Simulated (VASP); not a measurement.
# WF (F-43m) in VASP: single point with PBE

Aim: the single point of WF with PBE.

Program: VASP 6.6.1. These are calculated values, not measurements. Logs are shortened: lines on timing, memory, paths and dates and some standing lists are left out, and cuts for length are marked.

## 1. The cell of the first run

Symmetry: F-43m, No. 216, cubic system. The conventional cell has a = 4.848 Å, b = 4.848 Å, c = 4.848 Å, α = 90.00°, β = 90.00°, γ = 90.00°. Within 2.8 Å of W (site symmetry -43m) lie 4 F at 2.10 Å. F (site symmetry -43m) has 4 W at 2.10 Å within 2.8 Å.

## 2. Single point, PBE

The input, INCAR:

```
  PREC = Accurate
  ENCUT = 1350
  EDIFF = 1E-6
  ISMEAR = 0
  SIGMA = 0.1
  LREAL = F
  LASPH = T
  NELM = 120
  ALGO = Normal
  ISIF = 2
  LWAVE = F
  LCHARG = F
  GGA = PE
  NBANDS = 18
  GGA_COMPAT = F
```

The input, KPOINTS:

```
regular mesh
0
Gamma
  20 20 20
```

The input, POSCAR:

```
WF
1.0
    0.0000000000      2.4241945419      2.4241945419
    2.4241945419      0.0000000000      2.4241945419
    2.4241945419      2.4241945419      0.0000000000
W F
1 1
Direct
    0.0000000000      0.0000000000      0.0000000000
    0.2500000000      0.2500000000      0.2500000000
```

Potentials or basis: VASP PAW PBE potentials, release 64 (W_sv, F_h).

The run is started by

```bash
$ cat potpaw_PBE.64/W_sv/POTCAR potpaw_PBE.64/F_h/POTCAR > POTCAR
$ mpirun -np 1 vasp_std > vasp.out
```

OUTCAR:

```text
PREC = Accurate
   ENCUT = 1350
   EDIFF = 1E-6
   ISMEAR = 0
   LREAL = F
   LASPH = T
   NELM = 120
   ISIF = 2
   GGA = PE

 ion  position               nearest neighbor table
   1  0.000  0.000  0.000-   2 2.10   2 2.10   2 2.10   2 2.10
   2  0.250  0.250  0.250-   1 2.10   1 2.10   1 2.10   1 2.10

  LATTYP: Found a face centered cubic cell.
 ALAT       =     4.8483890838

  Lattice vectors:

 A1 = (   0.0000000000,   2.4241945419,   2.4241945419)
 A2 = (   2.4241945419,   0.0000000000,   2.4241945419)
 A3 = (   2.4241945419,   2.4241945419,   0.0000000000)

Analysis of symmetry for initial positions (statically):
=====================================================================
 Subroutine PRICEL returns:
 Original cell was already a primitive cell.

 Routine SETGRP: Setting up the symmetry group for a
 face centered cubic supercell.

 Subroutine GETGRP returns: Found 24 space group operations
 (whereof 24 operations were pure point group operations)
 out of a pool of 48 trial point group operations.

The static configuration has the point symmetry T_d .

Analysis of symmetry for dynamics (positions and initial velocities):
=====================================================================
 Subroutine PRICEL returns:
 Original cell was already a primitive cell.

 Routine SETGRP: Setting up the symmetry group for a
 face centered cubic supercell.

 Subroutine GETGRP returns: Found 24 space group operations
 (whereof 24 operations were pure point group operations)
 out of a pool of 48 trial point group operations.

The dynamic configuration has the point symmetry T_d .

 Subroutine INISYM returns: Found 24 space group operations
 (whereof 24 operations are pure point group operations),
 and found     1 'primitive' translations

----------------------------------------------------------------------------------------

                                     Primitive cell

  volume of cell :      28.4926

  direct lattice vectors                    reciprocal lattice vectors
     0.000000000  2.424194542  2.424194542    -0.206254074  0.206254074  0.206254074
     2.424194542  0.000000000  2.424194542     0.206254074 -0.206254074  0.206254074
     2.424194542  2.424194542  0.000000000     0.206254074  0.206254074 -0.206254074

  length of vectors
     3.428328799  3.428328799  3.428328799     0.357242535  0.357242535  0.357242535

  position of ions in fractional coordinates (direct lattice)
     0.000000000  0.000000000  0.000000000
     0.250000000  0.250000000  0.250000000

  ion indices of the primitive-cell ions
   primitive index   ion index
                 1           1
                 2           2

----------------------------------------------------------------------------------------

 KPOINTS: regular mesh

Automatic generation of k-mesh.
 Grid dimensions read from file:
 generate k-points for:   20   20   20

 Generating k-lattice:

  Cartesian coordinates                     Fractional coordinates (reciprocal lattice)
    -0.010312704  0.010312704  0.010312704     0.050000000  0.000000000  0.000000000
     0.010312704 -0.010312704  0.010312704     0.000000000  0.050000000  0.000000000
     0.010312704  0.010312704 -0.010312704     0.000000000  0.000000000  0.050000000

  Length of vectors
     0.017862127  0.017862127  0.017862127

  Shift w.r.t. Gamma in fractional coordinates (k-lattice)
     0.000000000  0.000000000  0.000000000

 Subroutine IBZKPT returns following result:
 ===========================================

 Found    256 irreducible k-points:

 Following reciprocal coordinates:
            Coordinates               Weight
  0.000000  0.000000  0.000000      1.000000
  0.050000  0.000000  0.000000      8.000000
  0.100000  0.000000  0.000000      8.000000
  0.150000  0.000000  0.000000      8.000000
  0.200000  0.000000  0.000000      8.000000
  0.250000  0.000000  0.000000      8.000000
[... 16 lines left out ...]
 -0.400000  0.050000  0.000000     24.000000
 -0.350000  0.050000  0.000000     24.000000
 [... further k-points ...]
   k-points           NKPTS =    256   k-points in BZ     NKDIM =    256   number of bands    NBANDS=     18
   number of dos      NEDOS =    301   number of ions     NIONS =      2
   total plane-waves  NPLWV =  74088
   dimension x,y,z NGX =    42 NGY =   42 NGZ =   42
   dimension x,y,z NGXF=    84 NGYF=   84 NGZF=   84
   ions per type =               1   1
   NGX,Y,Z   is equivalent  to a cutoff of  20.37, 20.37, 20.37 a.u.
   NGXF,Y,Z  is equivalent  to a cutoff of  40.73, 40.73, 40.73 a.u.
 SYSTEM =  unknown system
   PREC   = accura    normal or accurate (medium, high low for compatibility)
   ISTART =      0    job   : 0-new  1-cont  2-samecut
   ICHARG =      2    charge: 1-file 2-atom 10-const
   ISPIN  =      1    spin polarized calculation?
   LNONCOLLINEAR =      F non collinear calculations
   LSORBIT =      F    spin-orbit coupling
   LASPH  =      T    aspherical Exc in radial PAW
   ENCUT  = 1350.0 eV  99.22 Ry    9.96 a.u.  10.27 10.27 10.27*2*pi/ulx,y,z
   NELM   =    120;   NELMIN=  2; NELMDL= -5     # of ELM steps
   EDIFF  = 0.1E-05   stopping-criterion for ELM
   LREAL  =      F    real-space projection
   EDIFFG = 0.1E-04   stopping-criterion for IOM
   NSW    =      0    number of steps for IOM
   IBRION =     -1    ionic relax: 0-MD 1-quasi-New 2-CG
   NFREE  =      0    steps in history (QN), initial steepest desc. (CG)
   ISIF   =      2    stress and relaxation
   ISYM   =      2    0-nonsym 1-usesym 2-fastsym
   POTIM  = 0.5000    time-step for ionic-motion
   TEBEG  =    0.0;   TEEND  =   0.0 temperature during run
   PSTRESS=    0.0 pullay stress
   NELECT =      21.0000    total number of electrons
   NUPDOWN=      -1.0000    fix difference up-down
   EMIN   =  10.00;   EMAX   =-10.00  energy-range for DOS
   EFERMI =   0.00;   METHOD = LEGACY
   ISMEAR =     0;   SIGMA  =   0.10  broadening in eV -4-tet -1-fermi 0-gaus
   EFERMI_NEDOS =   21; number of points for ismear=-14 and -15
   IALGO  =     38    algorithm
   IMIX   =      4    mixing-type and parameters
     AMIX     =   0.40;   BMIX     =  1.00
     AMIX_MAG =   1.60;   BMIX_MAG =  1.00
  volume/ion in A,a.u.               =      14.25        96.14
  Fermi-wavevector in a.u.,A,eV,Ry     =   1.478781  2.794490 29.753119  2.186793
  Thomas-Fermi vector in A             =   2.593020
   LORBIT       =      0    0 simple, 1 ext, 2 COOP (PROOUT), +10 PAW based schemes
   GGA     = PE    functional components
   LHFCALC =     F    Hartree Fock is set to
   AEXX    =    0.0000 exact exchange contribution
   IVDW    =     0    specifies the selected vdW correction
   LEPSILON=     F    determine dielectric tensor
   LRPA    =     F    only Hartree local field effects (RPA)
 non-spin polarized calculation
 Gauss-broadening in eV      SIGMA  =   0.10
  energy-cutoff  :     1350.00
  volume of cell :       28.49
 maximum number of plane-waves:      3250
 NGX is ok and might be reduce to    42

 number of electron      20.9999999 magnetization

 Free energy of the ion-electron system (eV)
  ---------------------------------------------------
  ext. energy  EPLUGINS =         0.00000000
  ---------------------------------------------------
  free energy    TOTEN  =       -12.94834637 eV

  energy without entropy =      -12.93872249  energy(sigma->0) =      -12.94353443

 E-fermi :   8.2509     XC(G=0): -11.8472

 val. band max:        8.2450443286   @ k =  -0.3500   0.3000   0.1500
 cond. band min:       8.2635398553   @ k =   0.5000   0.2000   0.0500
 fundamental gap:      0.0184955266
 Fermi energy:         8.2509367551

 k-point     1 :       0.0000    0.0000    0.0000
  band No.  band energies     occupation
      1     -66.9223      2.00000
      2     -31.0341      2.00000
      3     -31.0341      2.00000
      4     -31.0341      2.00000
      5     -20.1342      2.00000
      6      -2.2238      2.00000
[... 10 lines left out ...]
     17      20.7468      0.00000
     18      22.9358      0.00000

 k-point     2 :       0.0500    0.0000    0.0000
  band No.  band energies     occupation
      1     -66.9221      2.00000
      2     -31.0412      2.00000
      3     -31.0349      2.00000
      4     -31.0349      2.00000
      5     -20.1254      2.00000
      6      -2.2392      2.00000
[... 10 lines left out ...]
     17      20.8037      0.00000
     18      23.2021      0.00000

 k-point     3 :       0.1000    0.0000    0.0000
  band No.  band energies     occupation
      1     -66.9215      2.00000
      2     -31.0617      2.00000
      3     -31.0372      2.00000
      4     -31.0372      2.00000
      5     -20.0999      2.00000
      6      -2.2773      2.00000
[... 10 lines left out ...]
     17      20.9686      0.00000
     18      23.6203      0.00000

 k-point     4 :       0.1500    0.0000    0.0000
  band No.  band energies     occupation
      1     -66.9205      2.00000
      2     -31.0934      2.00000
      3     -31.0408      2.00000
      4     -31.0408      2.00000
      5     -20.0608      2.00000
      6      -2.3208      2.00000
[... 375 lines left out ...]
      4     -31.0663      2.00000
      5     -19.8003      2.00000
      6      -2.1789      2.00000
[... 10 lines left out ...]
     17      22.0244      0.00000
     18      22.1496      0.00000

 k-point    23 :      -0.4000    0.0500    0.0000
  band No.  band energies     occupation
      1     -66.9137      2.00000
      2     -31.2940      2.00000
      3     -31.0698      2.00000
      4     -31.0636      2.00000
      5     -19.8173      2.00000
      6      -2.2141      2.00000
[... 10 lines left out ...]
     17      22.2316      0.00000
     18      22.2357      0.00000

 k-point    24 :      -0.3500    0.0500    0.0000
  band No.  band energies     occupation
      1     -66.9146      2.00000
      2     -31.2678      2.00000
      3     -31.0672      2.00000
      4     -31.0598      2.00000
      5     -19.8476      2.00000
      6      -2.2671      2.00000
[... 10 lines left out ...]
     17      22.4507      0.00000
     18      22.5292      0.00000

 [... further k-points ...]

------------------------ aborting loop because EDIFF is reached ----------------------------------------

  FORCE on cell =-STRESS in cart. coord.  units (eV):
  Direction    XX          YY          ZZ          XY          YZ          ZX
  --------------------------------------------------------------------------------------
  -------------------------------------------------------------------------------------
  Total        0.1955631      0.1955631      0.1955631     -0.0000000      0.0000000      0.0000000
  in kB       10.9967714     10.9967714     10.9967714     -0.0000000      0.0000000      0.0000000
  external PRESSURE =      10.9967714 kB  Pullay stress =       0.0000000 kB

 VOLUME and BASIS-vectors are now :
 -----------------------------------------------------------------------------
  energy-cutoff  :     1350.00
  volume of cell :       28.49
      direct lattice vectors                 reciprocal lattice vectors
     0.000000000  2.424194542  2.424194542    -0.206254074  0.206254074  0.206254074
     2.424194542  0.000000000  2.424194542     0.206254074 -0.206254074  0.206254074
     2.424194542  2.424194542  0.000000000     0.206254074  0.206254074 -0.206254074

 POSITION                                       TOTAL-FORCE (eV/Angst)
 -----------------------------------------------------------------------------------
      0.00000      0.00000      0.00000         0.000000      0.000000      0.000000
      1.21210      1.21210      1.21210        -0.000000     -0.000000     -0.000000
 -----------------------------------------------------------------------------------
    total drift:                                0.000000      0.000000      0.000000

  FREE ENERGIE OF THE ION-ELECTRON SYSTEM (eV)
  ---------------------------------------------------
  free  energy   TOTEN  =       -12.9483463737 eV

  energy  without entropy=      -12.9387224860  energy(sigma->0) =      -12.94353443
```

Wall time 3.1 min (1 thread of AMD EPYC 9R45 (Zen 5), shared host); peak memory 0.62 GiB.

Results:

| Item | Value |
| --- | --- |
| Free energy | -12.9483 eV |
| Pressure | 1.1 GPa |
| Band gap on the k mesh | zero (an odd number of electrons rules out a gap without spin polarisation) |

Caveat: spin-orbit coupling is left out, which moves the levels of the heavy elements; an odd number of electrons without spin polarisation forces a metal; a magnetic or distorted state may lie lower.
